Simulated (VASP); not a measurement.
Set up this calculation in VASP 6.6.1, as the native input.

* Task: single point
* Functional: LDA
* Potentials or basis: VASP PAW LDA potentials, release 64 (B, P)
* Cutoff: 500 eV
* k mesh: 8 × 8 × 8
* Occupations: gaussian, width 0.01 eV
* Spin: no spin polarisation
* Dipole correction: no
* Further INCAR settings: ALGO = Normal; EDIFF = 1e-06; NBANDS = 11

The structure of BP lies in POSCAR:

```
BP
1.0
   -0.0112269157      2.2397696746      2.2397696746
    2.2397696746     -0.0112269157      2.2397696746
    2.2397696746      2.2397696746     -0.0112269157
B P
1 1
Direct
    0.0002328791      0.0002328791      0.0002328791
    0.7497671209      0.7497671209      0.7497671209
```

This cell differs from its parent crystal: equal xy, yz and zx engineering shears of -0.5 %.

These files were run (other wordings do the same):

INCAR

```
SYSTEM = BP
ALGO = Normal ; EDIFF = 1E-6
ENCUT = 500 ; GGA = CA
GGA_COMPAT = .FALSE. ; ISIF = 2
ISMEAR = 0 ; LASPH = .TRUE.
LCHARG = .TRUE. ; LELF = .TRUE.
LREAL = .FALSE. ; LVHAR = .TRUE.
LWAVE = .FALSE. ; NBANDS = 11
NELM = 120 ; PREC = Accurate
SIGMA = 0.01
```

KPOINTS

```
k-points
0
G
  8 8 8
  0 0 0
```

Potentials or basis: VASP PAW LDA potentials, release 64 (B, P).

Launch:

```sh
$ cat potpaw_LDA.64/B/POTCAR potpaw_LDA.64/P/POTCAR > POTCAR
$ mpirun -np 1 vasp_std > vasp.out
```

It gave:

- Pressure: -0.1 GPa
- Band gap on the k mesh: 1.14 eV (least direct gap 3.34 eV)

Caveat: the cell differs from its parent crystal (equal xy, yz and zx engineering shears of -0.5 %).

Wall time 12 s on 1 thread of Intel Xeon 8259CL (shared host), peak memory 0.13 GiB.
